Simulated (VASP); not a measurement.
# Pd (P6_3/mmc) in VASP: relaxation of shape and atoms at fixed volume with r2SCAN

Aim: the relaxation of shape and atoms at fixed volume of Pd with r2SCAN.

All numbers are computed with VASP 6.6.1; they aren't measurements. Logs are shortened: lines on timing, memory, paths and dates and some standing lists are left out, and cuts for length are marked.

## 1. The cell of the first run

The structure is hexagonal, space group P6_3/mmc (No. 194). Conventional cell: a = 2.736 Å, b = 2.736 Å, c = 4.626 Å, α = 90.00°, β = 90.00°, γ = 120.00°. Within 3.6 Å of Pd (site symmetry -6m2) lie 12 Pd at 2.74 to 2.80 Å.

This isn't the form of Pd at room conditions, which is fcc.

## 2. Relaxation of shape and atoms at fixed volume, r2SCAN (14.99 Å³/atom)

The input, POSCAR:

```
Pd
1.0
    2.7358314504      0.0000000000      0.0000000000
   -1.3679157252      2.3692995365      0.0000000000
    0.0000000000      0.0000000000      4.6256814380
Pd
2
Direct
    0.3333333333      0.6666666667      0.7500000000
    0.6666666667      0.3333333333      0.2500000000
```

The input, INCAR.step1:

```
PREC = Accurate
ENCUT = 600
ISMEAR = 0
SIGMA = 0.05
LREAL = F
LASPH = T
NELM = 60
GGA = PE
ALGO = Normal
EDIFF = 1E-4
LWAVE = T
LCHARG = F
```

The input, INCAR.step2:

```
PREC = Accurate
ENCUT = 600
EDIFF = 1E-7
ISMEAR = 0
SIGMA = 0.05
LREAL = F
LASPH = T
NELM = 60
ALGO = Normal
ISIF = 4
LWAVE = F
LCHARG = F
METAGGA = R2SCAN
LMIXTAU = T
IBRION = 2
NSW = 60
EDIFFG = -0.01
ISTART = 1
```

The input, KPOINTS:

```
regular mesh
0
Gamma
  18 18 10
```

Potentials or basis: VASP PAW PBE potentials, release 64 (Pd).

Run with:

```console
$ cat potpaw_PBE.64/Pd/POTCAR > POTCAR
$ cp INCAR.step1 INCAR
$ mpirun -np 1 vasp_std > vasp.out
$ cp INCAR.step2 INCAR
$ mpirun -np 1 vasp_std > vasp.out
```

OUTCAR:

```text
PREC = Accurate
   ENCUT = 600
   EDIFF = 1E-7
   ISMEAR = 0
   LREAL = F
   LASPH = T
   NELM = 60
   ISIF = 4
   METAGGA = R2SCAN
   IBRION = 2
   NSW = 60
   EDIFFG = -0.01
   ISTART = 1

 ion  position               nearest neighbor table
   1  0.333  0.667  0.750-   2 2.80   2 2.80   2 2.80   2 2.80   2 2.80   2 2.80
   2  0.667  0.333  0.250-   1 2.80   1 2.80   1 2.80   1 2.80   1 2.80   1 2.80

  LATTYP: Found a hexagonal cell.
 ALAT       =     2.7358314504
 C/A-ratio  =     1.6907771995

  Lattice vectors:

 A1 = (   2.7358314504,   0.0000000000,   0.0000000000)
 A2 = (  -1.3679157252,   2.3692995365,   0.0000000000)
 A3 = (   0.0000000000,   0.0000000000,   4.6256814380)

Analysis of symmetry for initial positions (statically):
=====================================================================
 Subroutine PRICEL returns:
 Original cell was already a primitive cell.

 Routine SETGRP: Setting up the symmetry group for a
 hexagonal supercell.

 Subroutine GETGRP returns: Found 24 space group operations
 (whereof 12 operations were pure point group operations)
 out of a pool of 24 trial point group operations.

The static configuration has the point symmetry D_3d.
 The point group associated with its full space group is D_6h.

Analysis of symmetry for dynamics (positions and initial velocities):
=====================================================================
 Subroutine PRICEL returns:
 Original cell was already a primitive cell.

 Routine SETGRP: Setting up the symmetry group for a
 hexagonal supercell.

 Subroutine GETGRP returns: Found 24 space group operations
 (whereof 12 operations were pure point group operations)
 out of a pool of 24 trial point group operations.

The dynamic configuration has the point symmetry D_3d.
 The point group associated with its full space group is D_6h.

 Subroutine INISYM returns: Found 24 space group operations
 (whereof 12 operations are pure point group operations),
 and found     1 'primitive' translations

----------------------------------------------------------------------------------------

                                     Primitive cell

  volume of cell :      29.9837

  direct lattice vectors                    reciprocal lattice vectors
     2.735831450  0.000000000  0.000000000     0.365519594  0.211032836  0.000000000
    -1.367915725  2.369299536  0.000000000     0.000000000  0.422065672  0.000000000
     0.000000000  0.000000000  4.625681438     0.000000000  0.000000000  0.216184364

  length of vectors
     2.735831450  2.735831450  4.625681438     0.422065672  0.422065672  0.216184364

  position of ions in fractional coordinates (direct lattice)
     0.333333333  0.666666667  0.750000000
     0.666666667  0.333333333  0.250000000

  ion indices of the primitive-cell ions
   primitive index   ion index
                 1           1
                 2           2

----------------------------------------------------------------------------------------

 KPOINTS: regular mesh

Automatic generation of k-mesh.
 Grid dimensions read from file:
 generate k-points for:   18   18   10

 Generating k-lattice:

  Cartesian coordinates                     Fractional coordinates (reciprocal lattice)
     0.020306644  0.011724046  0.000000000     0.055555556  0.000000000  0.000000000
     0.000000000  0.023448093  0.000000000     0.000000000  0.055555556  0.000000000
     0.000000000  0.000000000  0.021618436     0.000000000  0.000000000  0.100000000

  Length of vectors
     0.023448093  0.023448093  0.021618436

  Shift w.r.t. Gamma in fractional coordinates (k-lattice)
     0.000000000  0.000000000  0.000000000

 Subroutine IBZKPT returns following result:
 ===========================================

 Found    222 irreducible k-points:

 Following reciprocal coordinates:
            Coordinates               Weight
  0.000000  0.000000  0.000000      1.000000
  0.055556  0.000000  0.000000      6.000000
  0.111111  0.000000  0.000000      6.000000
  0.166667  0.000000  0.000000      6.000000
  0.222222  0.000000  0.000000      6.000000
  0.277778  0.000000  0.000000      6.000000
[... 16 lines left out ...]
  0.333333  0.111111  0.000000     12.000000
  0.388889  0.111111  0.000000     12.000000
 [... further k-points ...]
   k-points           NKPTS =    222   k-points in BZ     NKDIM =    222   number of bands    NBANDS=     14
   number of dos      NEDOS =    301   number of ions     NIONS =      2
   total plane-waves  NPLWV =  23040
   dimension x,y,z NGX =    24 NGY =   24 NGZ =   40
   dimension x,y,z NGXF=    48 NGYF=   48 NGZF=   80
   ions per type =               2
   NGX,Y,Z   is equivalent  to a cutoff of  14.58, 14.58, 14.38 a.u.
   NGXF,Y,Z  is equivalent  to a cutoff of  29.17, 29.17, 28.75 a.u.
 SYSTEM =  unknown system
   PREC   = accura    normal or accurate (medium, high low for compatibility)
   ISTART =      1    job   : 0-new  1-cont  2-samecut
   ICHARG =      0    charge: 1-file 2-atom 10-const
   ISPIN  =      1    spin polarized calculation?
   LNONCOLLINEAR =      F non collinear calculations
   LSORBIT =      F    spin-orbit coupling
   LASPH  =      T    aspherical Exc in radial PAW
   ENCUT  =  600.0 eV  44.10 Ry    6.64 a.u.   5.46  5.46  9.24*2*pi/ulx,y,z
   NELM   =     60;   NELMIN=  2; NELMDL=  0     # of ELM steps
   EDIFF  = 0.1E-06   stopping-criterion for ELM
   LREAL  =      F    real-space projection
   EDIFFG = -.1E-01   stopping-criterion for IOM
   NSW    =     60    number of steps for IOM
   IBRION =      2    ionic relax: 0-MD 1-quasi-New 2-CG
   NFREE  =      1    steps in history (QN), initial steepest desc. (CG)
   ISIF   =      4    stress and relaxation
   ISYM   =      2    0-nonsym 1-usesym 2-fastsym
   POTIM  = 0.5000    time-step for ionic-motion
   TEBEG  =    0.0;   TEEND  =   0.0 temperature during run
   PSTRESS=    0.0 pullay stress
   NELECT =      20.0000    total number of electrons
   NUPDOWN=      -1.0000    fix difference up-down
   EMIN   =  10.00;   EMAX   =-10.00  energy-range for DOS
   EFERMI =   0.00;   METHOD = LEGACY
   ISMEAR =     0;   SIGMA  =   0.05  broadening in eV -4-tet -1-fermi 0-gaus
   EFERMI_NEDOS =   21; number of points for ismear=-14 and -15
   IALGO  =     38    algorithm
   IMIX   =      4    mixing-type and parameters
     AMIX     =   0.40;   BMIX     =  1.00
     AMIX_MAG =   1.60;   BMIX_MAG =  1.00
  volume/ion in A,a.u.               =      14.99       101.17
  Fermi-wavevector in a.u.,A,eV,Ry     =   1.430397  2.703058 27.837991  2.046035
  Thomas-Fermi vector in A             =   2.550246
   LORBIT       =      0    0 simple, 1 ext, 2 COOP (PROOUT), +10 PAW based schemes
   METAGGA = R2SCAN    functional components
   LHFCALC =     F    Hartree Fock is set to
   AEXX    =    0.0000 exact exchange contribution
   IVDW    =     0    specifies the selected vdW correction
   LEPSILON=     F    determine dielectric tensor
   LRPA    =     F    only Hartree local field effects (RPA)
 conjugate gradient relaxation of ions
 non-spin polarized calculation
 Gauss-broadening in eV      SIGMA  =   0.05
  energy-cutoff  :      600.00
  volume of cell :       29.98
 maximum number of plane-waves:      1029
 NGX is ok and might be reduce to    24

 number of electron      19.9999998 magnetization

 Free energy of the ion-electron system (eV)
  ---------------------------------------------------
  ext. energy  EPLUGINS =         0.00000000
  ---------------------------------------------------
  free energy    TOTEN  =       -45.82477713 eV

  energy without entropy =      -45.81856049  energy(sigma->0) =      -45.82166881

 E-fermi :   9.3447     XC(G=0): -14.0035

 val. band max:        9.3434989930   @ k =   0.4444   0.0000   0.2000
 cond. band min:       9.3451850059   @ k =   0.1667   0.0556   0.5000
 fundamental gap:      0.0016860129
 Fermi energy:         9.3447146282

 k-point     1 :       0.0000    0.0000    0.0000
  band No.  band energies     occupation
      1       2.2832      2.00000
      2       4.0244      2.00000
      3       6.3095      2.00000
      4       6.5736      2.00000
      5       6.5736      2.00000
      6       6.9064      2.00000
      7       6.9064      2.00000
      8       7.7148      2.00000
      9       7.7148      2.00000
     10       9.0826      2.00000
     11       9.0826      2.00000
     12      10.3786      0.00000
     13      16.3873      0.00000
     14      27.4620      0.00000

 k-point     2 :       0.0556    0.0000    0.0000
  band No.  band energies     occupation
      1       2.3887      2.00000
      2       4.1016      2.00000
      3       6.2653      2.00000
      4       6.6073      2.00000
      5       6.6441      2.00000
      6       6.8699      2.00000
      7       6.9722      2.00000
      8       7.6361      2.00000
      9       7.6711      2.00000
     10       8.6158      2.00000
     11       9.1002      2.00000
     12      10.9707      0.00000
     13      16.3905      0.00000
     14      27.5019      0.00000

 k-point     3 :       0.1111    0.0000    0.0000
  band No.  band energies     occupation
      1       2.6954      2.00000
      2       4.3133      2.00000
      3       6.1359      2.00000
      4       6.6753      2.00000
      5       6.8300      2.00000
      6       6.8516      2.00000
      7       7.1651      2.00000
      8       7.3293      2.00000
      9       7.5530      2.00000
     10       8.0207      2.00000
     11       9.1435      2.00000
     12      12.0172      0.00000
     13      16.4052      0.00000
     14      27.3041      0.00000
[... 324 lines left out ...]
 k-point    23 :       0.3333    0.1111    0.0000
  band No.  band energies     occupation
      1       4.5174      2.00000
      2       4.8348      2.00000
      3       4.8986      2.00000
      4       6.5236      2.00000
      5       6.7749      2.00000
      6       6.9703      2.00000
      7       6.9941      2.00000
      8       8.6021      2.00000
      9       9.1814      2.00000
     10       9.2001      1.99996
     11      10.7675      0.00000
     12      17.0332      0.00000
     13      18.6259      0.00000
     14      18.8573      0.00000

 k-point    24 :       0.3889    0.1111    0.0000
  band No.  band energies     occupation
      1       4.3961      2.00000
      2       4.7271      2.00000
      3       4.8083      2.00000
      4       6.5265      2.00000
      5       6.8022      2.00000
      6       7.1271      2.00000
      7       7.1752      2.00000
      8       9.0423      2.00000
      9       9.1788      2.00000
     10       9.3590      0.68710
     11      11.9328      0.00000
     12      15.5891      0.00000
     13      19.3444      0.00000
     14      19.6853      0.00000

 [... further k-points ...]

------------------------ aborting loop because EDIFF is reached ----------------------------------------

  FORCE on cell =-STRESS in cart. coord.  units (eV):
  Direction    XX          YY          ZZ          XY          YZ          ZX
  --------------------------------------------------------------------------------------
  -------------------------------------------------------------------------------------
  Total        0.1272155      0.1272155      0.1111481      0.0000000     -0.0000000      0.0000000
  in kB        6.7977579      6.7977579      5.9391976      0.0000000     -0.0000000      0.0000000
  external PRESSURE =       6.5115711 kB  Pullay stress =       0.0000000 kB

 VOLUME and BASIS-vectors are now :
 -----------------------------------------------------------------------------
  energy-cutoff  :      600.00
  volume of cell :       29.98
      direct lattice vectors                 reciprocal lattice vectors
     2.735831450  0.000000000  0.000000000     0.365519594  0.211032836  0.000000000
    -1.367915725  2.369299536  0.000000000     0.000000000  0.422065672  0.000000000
     0.000000000  0.000000000  4.625681438     0.000000000  0.000000000  0.216184364

 POSITION                                       TOTAL-FORCE (eV/Angst)
 -----------------------------------------------------------------------------------
     -0.00000      1.57953      3.46926         0.000000      0.000000      0.000000
      1.36792      0.78977      1.15642        -0.000000     -0.000000      0.000000
 -----------------------------------------------------------------------------------
    total drift:                               -0.000000      0.000000     -0.000000

  FREE ENERGIE OF THE ION-ELECTRON SYSTEM (eV)
  ---------------------------------------------------
  free  energy   TOTEN  =       -45.8247771282 eV

  energy  without entropy=      -45.8185604918  energy(sigma->0) =      -45.82166881

 reached required accuracy - stopping structural energy minimisation
```

Run time: 2.7 min. Hardware: 1 thread of Intel Xeon 6975P-C (Granite Rapids), shared host; peak memory 0.24 GiB.

Results:

- Free energy: -45.8248 eV
- Pressure after relaxing: 0.7 GPa
- Band gap on the k mesh: zero (bands 10 and 11 overlap by 0.96 eV)

Final structure:
```cif
data_structure
_symmetry_space_group_name_H-M 'P 1'
_symmetry_Int_Tables_number 1
_cell_length_a 2.7358
_cell_length_b 2.7358
_cell_length_c 4.6257
_cell_angle_alpha 90.000
_cell_angle_beta 90.000
_cell_angle_gamma 120.000
_cell_volume 29.98
loop_
_atom_site_label
_atom_site_type_symbol
_atom_site_fract_x
_atom_site_fract_y
_atom_site_fract_z
_atom_site_occupancy
Pd1 Pd 0.33333 0.66667 0.75000 1
Pd2 Pd 0.66667 0.33333 0.25000 1
```

Caveat: the PAW data sets were made with another functional, which shifts forces and pressure a little.
